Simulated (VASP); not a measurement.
# Zn2CdSeS2 (P3m1) in VASP: notebook

Zn2CdSeS2 is run at these levels: PBE; tasks: single point.

Program: VASP 6.6.1. These are calculated values, not measurements. Logs are shortened: lines on timing, memory, paths and dates and some standing lists are left out, and cuts for length are marked.

## 1. The cell of the first run

Symmetry: P3m1, No. 156, trigonal system. Conventional cell: a = 4.009 Å, b = 4.009 Å, c = 9.924 Å, α = 90.00°, β = 90.00°, γ = 120.00°. Zn (site symmetry 3m) has 4 S at 2.35 to 2.42 Å within 3.1 Å. Within 3.2 Å of Zn (site symmetry 3m) lie 3 S at 2.42 Å and 1 Se at 2.46 Å. Cd (site symmetry 3m) has 1 S at 2.54 Å and 3 Se at 2.60 Å within 3.3 Å. Within 3.2 Å of Se (site symmetry 3m) lie 1 Zn at 2.46 Å and 3 Cd at 2.60 Å. Within 3.2 Å of S (site symmetry 3m) lie 3 Zn at 2.42 Å and 1 Cd at 2.54 Å. S (site symmetry 3m) has 4 Zn at 2.35 to 2.42 Å within 3.1 Å.

## 2. Single point, PBE

File INCAR:

```
PREC     = Accurate       # precision mode
ENCUT    = 500            # plane-wave cutoff, eV
EDIFF    = 1E-6           # SCF threshold, eV
ISMEAR   = 0              # smearing method
SIGMA    = 0.15           # smearing width, eV
LREAL    = False          # projectors in reciprocal space
LASPH    = True           # aspherical terms in the spheres
NELM     = 120            # most SCF steps
ALGO     = Normal         # electronic algorithm
ISIF     = 2              # what is computed and relaxed
LWAVE    = False          # write WAVECAR
LCHARG   = True           # write CHGCAR
GGA      = PE             # functional
LELF     = True           # ELF
LVHAR    = True         
NBANDS   = 36             # bands
GGA_COMPAT= False
```

File KPOINTS:

```
regular mesh
0
Gamma
  4 4 2
```

File POSCAR:

```
Zn2CdSeS2
1.0
    4.0089674606      0.0000000000      0.0000000000
   -2.0044837303      3.4718676638      0.0000000000
    0.0000000000      0.0000000000      9.9237688450
Zn Cd Se S
2 1 1 2
Direct
    0.3333333333      0.6666666667      0.3414538323
    0.6666666667      0.3333333333      0.6484535255
    0.0000000000      0.0000000000      0.0150266604
    0.6666666667      0.3333333333      0.8960882880
    0.0000000000      0.0000000000      0.2705890220
    0.3333333333      0.6666666667      0.5783886719
```

Potentials or basis: VASP PAW PBE potentials, release 64 (Zn, Cd, Se, S).

Started as:

```bash
$ cat potpaw_PBE.64/Zn/POTCAR potpaw_PBE.64/Cd/POTCAR potpaw_PBE.64/Se/POTCAR potpaw_PBE.64/S/POTCAR > POTCAR
$ mpirun -np 1 vasp_std > vasp.out
```

OUTCAR:

```text
PREC = Accurate
   ENCUT = 500
   EDIFF = 1E-6
   ISMEAR = 0
   LREAL = False
   LASPH = True
   NELM = 120
   ISIF = 2
   GGA = PE

 ion  position               nearest neighbor table
   1  0.333  0.667  0.341-   6 2.35   5 2.42   5 2.42   5 2.42
   2  0.667  0.333  0.648-   6 2.42   6 2.42   6 2.42   4 2.46
   3  0.000  0.000  0.015-   5 2.54   4 2.60   4 2.60   4 2.60
   4  0.667  0.333  0.896-   2 2.46   3 2.60   3 2.60   3 2.60
   5  0.000  0.000  0.271-   1 2.42   1 2.42   1 2.42   3 2.54
   6  0.333  0.667  0.578-   1 2.35   2 2.42   2 2.42   2 2.42

  LATTYP: Found a hexagonal cell.
 ALAT       =     4.0089674606
 C/A-ratio  =     2.4753927146

  Lattice vectors:

 A1 = (   4.0089674606,   0.0000000000,   0.0000000000)
 A2 = (  -2.0044837303,   3.4718676638,   0.0000000000)
 A3 = (   0.0000000000,   0.0000000000,   9.9237688450)

Analysis of symmetry for initial positions (statically):
=====================================================================
 Subroutine PRICEL returns:
 Original cell was already a primitive cell.

 Routine SETGRP: Setting up the symmetry group for a
 hexagonal supercell.

 Subroutine GETGRP returns: Found  6 space group operations
 (whereof  6 operations were pure point group operations)
 out of a pool of 24 trial point group operations.

The static configuration has the point symmetry C_3v.

Analysis of symmetry for dynamics (positions and initial velocities):
=====================================================================
 Subroutine PRICEL returns:
 Original cell was already a primitive cell.

 Routine SETGRP: Setting up the symmetry group for a
 hexagonal supercell.

 Subroutine GETGRP returns: Found  6 space group operations
 (whereof  6 operations were pure point group operations)
 out of a pool of 24 trial point group operations.

The dynamic configuration has the point symmetry C_3v.

 Subroutine INISYM returns: Found  6 space group operations
 (whereof  6 operations are pure point group operations),
 and found     1 'primitive' translations

----------------------------------------------------------------------------------------

                                     Primitive cell

  volume of cell :     138.1250

  direct lattice vectors                    reciprocal lattice vectors
     4.008967461  0.000000000  0.000000000     0.249440787  0.144014706  0.000000000
    -2.004483730  3.471867664  0.000000000     0.000000000  0.288029411  0.000000000
     0.000000000  0.000000000  9.923768845     0.000000000  0.000000000  0.100768167

  length of vectors
     4.008967461  4.008967461  9.923768845     0.288029411  0.288029411  0.100768167

  position of ions in fractional coordinates (direct lattice)
     0.333333333  0.666666667  0.341453832
     0.666666667  0.333333333  0.648453526
     0.000000000  0.000000000  0.015026660
     0.666666667  0.333333333  0.896088288
     0.000000000  0.000000000  0.270589022
     0.333333333  0.666666667  0.578388672

  ion indices of the primitive-cell ions
   primitive index   ion index
                 1           1
                 2           2
                 3           3
                 4           4
                 5           5
                 6           6

----------------------------------------------------------------------------------------

 KPOINTS: regular mesh

Automatic generation of k-mesh.
 Grid dimensions read from file:
 generate k-points for:    4    4    2

 Generating k-lattice:

  Cartesian coordinates                     Fractional coordinates (reciprocal lattice)
     0.062360197  0.036003676  0.000000000     0.250000000 -0.000000000  0.000000000
     0.000000000  0.072007353  0.000000000     0.000000000  0.250000000  0.000000000
     0.000000000  0.000000000  0.050384084     0.000000000  0.000000000  0.500000000

  Length of vectors
     0.072007353  0.072007353  0.050384084

  Shift w.r.t. Gamma in fractional coordinates (k-lattice)
     0.000000000  0.000000000  0.000000000

 Subroutine IBZKPT returns following result:
 ===========================================

 Found      8 irreducible k-points:

 Following reciprocal coordinates:
            Coordinates               Weight
  0.000000  0.000000  0.000000      1.000000
  0.250000 -0.000000  0.000000      6.000000
  0.500000 -0.000000  0.000000      3.000000
  0.250000  0.250000  0.000000      6.000000
  0.000000  0.000000  0.500000      1.000000
  0.250000 -0.000000  0.500000      6.000000
  0.500000 -0.000000  0.500000      3.000000
  0.250000  0.250000  0.500000      6.000000
   k-points           NKPTS =      8   k-points in BZ     NKDIM =      8   number of bands    NBANDS=     36
   number of dos      NEDOS =    301   number of ions     NIONS =      6
   total plane-waves  NPLWV =  64800
   dimension x,y,z NGX =    30 NGY =   30 NGZ =   72
   dimension x,y,z NGXF=    60 NGYF=   60 NGZF=  144
   ions per type =               2   1   1   2
   NGX,Y,Z   is equivalent  to a cutoff of  12.44, 12.44, 12.06 a.u.
   NGXF,Y,Z  is equivalent  to a cutoff of  24.88, 24.88, 24.12 a.u.
 SYSTEM =  unknown system
   PREC   = accura    normal or accurate (medium, high low for compatibility)
   ISTART =      0    job   : 0-new  1-cont  2-samecut
   ICHARG =      2    charge: 1-file 2-atom 10-const
   ISPIN  =      1    spin polarized calculation?
   LNONCOLLINEAR =      F non collinear calculations
   LSORBIT =      F    spin-orbit coupling
   LASPH  =      T    aspherical Exc in radial PAW
   ENCUT  =  500.0 eV  36.75 Ry    6.06 a.u.   7.31  7.31 18.09*2*pi/ulx,y,z
   NELM   =    120;   NELMIN=  2; NELMDL= -5     # of ELM steps
   EDIFF  = 0.1E-05   stopping-criterion for ELM
   LREAL  =      F    real-space projection
   EDIFFG = 0.1E-04   stopping-criterion for IOM
   NSW    =      0    number of steps for IOM
   IBRION =     -1    ionic relax: 0-MD 1-quasi-New 2-CG
   NFREE  =      0    steps in history (QN), initial steepest desc. (CG)
   ISIF   =      2    stress and relaxation
   ISYM   =      2    0-nonsym 1-usesym 2-fastsym
   POTIM  = 0.5000    time-step for ionic-motion
   TEBEG  =    0.0;   TEEND  =   0.0 temperature during run
   PSTRESS=    0.0 pullay stress
   NELECT =      54.0000    total number of electrons
   NUPDOWN=      -1.0000    fix difference up-down
   EMIN   =  10.00;   EMAX   =-10.00  energy-range for DOS
   EFERMI =   0.00;   METHOD = LEGACY
   ISMEAR =     0;   SIGMA  =   0.15  broadening in eV -4-tet -1-fermi 0-gaus
   EFERMI_NEDOS =   21; number of points for ismear=-14 and -15
   IALGO  =     38    algorithm
   IMIX   =      4    mixing-type and parameters
     AMIX     =   0.40;   BMIX     =  1.00
     AMIX_MAG =   1.60;   BMIX_MAG =  1.00
  volume/ion in A,a.u.               =      23.02       155.35
  Fermi-wavevector in a.u.,A,eV,Ry     =   1.197058  2.262112 19.496449  1.432949
  Thomas-Fermi vector in A             =   2.332983
   LORBIT       =      0    0 simple, 1 ext, 2 COOP (PROOUT), +10 PAW based schemes
   GGA     = PE    functional components
   LHFCALC =     F    Hartree Fock is set to
   AEXX    =    0.0000 exact exchange contribution
   IVDW    =     0    specifies the selected vdW correction
   LEPSILON=     F    determine dielectric tensor
   LRPA    =     F    only Hartree local field effects (RPA)
 non-spin polarized calculation
 Gauss-broadening in eV      SIGMA  =   0.15
  energy-cutoff  :      500.00
  volume of cell :      138.13
 maximum number of plane-waves:      3535
 NGX is ok and might be reduce to    30

 number of electron      54.0000018 magnetization

 Free energy of the ion-electron system (eV)
  ---------------------------------------------------
  ext. energy  EPLUGINS =         0.00000000
  ---------------------------------------------------
  free energy    TOTEN  =       -18.71722962 eV

  energy without entropy =      -18.71717451  energy(sigma->0) =      -18.71720206

 E-fermi :   2.3334     XC(G=0):  -9.2415

 val. band max:        1.9808940416   @ k =   0.0000   0.0000   0.0000
 cond. band min:       2.6556363767   @ k =   0.0000   0.0000   0.0000
 fundamental gap:      0.6747423351
 Fermi energy:         2.3334451977

 k-point     1 :       0.0000    0.0000    0.0000
  band No.  band energies     occupation
      1     -11.3521      2.00000
      2     -10.8592      2.00000
      3     -10.6357      2.00000
      4      -6.1404      2.00000
      5      -6.1404      2.00000
      6      -6.0825      2.00000
[... 28 lines left out ...]
     35       7.8924      0.00000
     36       8.5548      0.00000

 k-point     2 :       0.2500   -0.0000    0.0000
  band No.  band energies     occupation
      1     -11.0598      2.00000
      2     -10.6748      2.00000
      3     -10.4783      2.00000
      4      -6.0739      2.00000
      5      -6.0579      2.00000
      6      -5.9714      2.00000
[... 28 lines left out ...]
     35       8.4377      0.00000
     36       8.4672      0.00000

 k-point     3 :       0.5000   -0.0000    0.0000
  band No.  band energies     occupation
      1     -10.6621      2.00000
      2     -10.5345      2.00000
      3     -10.3281      2.00000
      4      -6.0389      2.00000
      5      -6.0252      2.00000
      6      -5.8773      2.00000
[... 28 lines left out ...]
     35       8.9500      0.00000
     36       8.9995      0.00000

 k-point     4 :       0.2500    0.2500    0.0000
  band No.  band energies     occupation
      1     -10.6858      2.00000
      2     -10.5067      2.00000
      3     -10.3401      2.00000
      4      -6.0885      2.00000
      5      -5.9252      2.00000
      6      -5.9043      2.00000
[... 28 lines left out ...]
     35       8.7996      0.00000
     36       9.0718      0.00000

 k-point     5 :       0.0000    0.0000    0.5000
  band No.  band energies     occupation
      1     -11.2981      2.00000
      2     -11.0023      2.00000
      3     -10.5442      2.00000
      4      -6.1404      2.00000
      5      -6.1404      2.00000
      6      -6.0738      2.00000
[... 28 lines left out ...]
     35       7.8430      0.00000
     36       8.2850      0.00000

 k-point     6 :       0.2500   -0.0000    0.5000
  band No.  band energies     occupation
      1     -11.0202      2.00000
      2     -10.7726      2.00000
      3     -10.4196      2.00000
      4      -6.0738      2.00000
      5      -6.0577      2.00000
      6      -5.9705      2.00000
[... 28 lines left out ...]
     35       8.4469      0.00000
     36       9.3347      0.00000

 k-point     7 :       0.5000   -0.0000    0.5000
  band No.  band energies     occupation
      1     -10.6727      2.00000
      2     -10.5114      2.00000
      3     -10.3409      2.00000
      4      -6.0389      2.00000
      5      -6.0269      2.00000
      6      -5.8774      2.00000
[... 28 lines left out ...]
     35       9.3994      0.00000
     36       9.6823      0.00000

 k-point     8 :       0.2500    0.2500    0.5000
  band No.  band energies     occupation
      1     -10.6713      2.00000
      2     -10.5339      2.00000
      3     -10.3275      2.00000
      4      -6.0865      2.00000
      5      -5.9264      2.00000
      6      -5.9044      2.00000
[... 28 lines left out ...]
     35       8.5987      0.00000
     36       8.8244      0.00000

------------------------ aborting loop because EDIFF is reached ----------------------------------------

  FORCE on cell =-STRESS in cart. coord.  units (eV):
  Direction    XX          YY          ZZ          XY          YZ          ZX
  --------------------------------------------------------------------------------------
  -------------------------------------------------------------------------------------
  Total        0.3911079      0.3911079      0.6741348      0.0000000      0.0000000      0.0000000
  in kB        4.5366452      4.5366452      7.8196082      0.0000000      0.0000000      0.0000000
  external PRESSURE =       5.6309662 kB  Pullay stress =       0.0000000 kB

 VOLUME and BASIS-vectors are now :
 -----------------------------------------------------------------------------
  energy-cutoff  :      500.00
  volume of cell :      138.13
      direct lattice vectors                 reciprocal lattice vectors
     4.008967461  0.000000000  0.000000000     0.249440787  0.144014706  0.000000000
    -2.004483730  3.471867664  0.000000000     0.000000000  0.288029411  0.000000000
     0.000000000  0.000000000  9.923768845     0.000000000  0.000000000  0.100768167

 POSITION                                       TOTAL-FORCE (eV/Angst)
 -----------------------------------------------------------------------------------
     -0.00000      2.31458      3.38851         0.000000     -0.000000      0.028003
      2.00448      1.15729      6.43510         0.000000      0.000000     -0.005299
      0.00000      0.00000      0.14912        -0.000000     -0.000000      0.004154
      2.00448      1.15729      8.89257         0.000000     -0.000000     -0.014655
      0.00000      0.00000      2.68526        -0.000000      0.000000      0.001869
     -0.00000      2.31458      5.73980        -0.000000     -0.000000     -0.014072
 -----------------------------------------------------------------------------------
    total drift:                               -0.000002      0.000000      0.002973

  FREE ENERGIE OF THE ION-ELECTRON SYSTEM (eV)
  ---------------------------------------------------
  free  energy   TOTEN  =       -18.7172296151 eV

  energy  without entropy=      -18.7171745076  energy(sigma->0) =      -18.71720206
```

Wall time 68 s (1 thread of Intel Xeon 8481C, shared host); peak memory 0.25 GiB.

Results:

```
Free energy            : -18.7172 eV
Pressure               : 0.6 GPa
Largest force          : 0.028 eV/Å
Band gap on the k mesh : 0.67 eV
```

Forces in eV/Å, atoms in the order of the input:
```
Zn   0.000  0.000  0.028
Zn   0.000  0.000 -0.005
Cd   0.000  0.000  0.004
Se   0.000  0.000 -0.015
S    0.000  0.000  0.002
S    0.000  0.000 -0.014
```

Caveat: the k points lie up to 0.45 Å⁻¹ apart; semilocal functionals underestimate gaps, and a narrow one can read as zero.

[end of part 1 of 2]
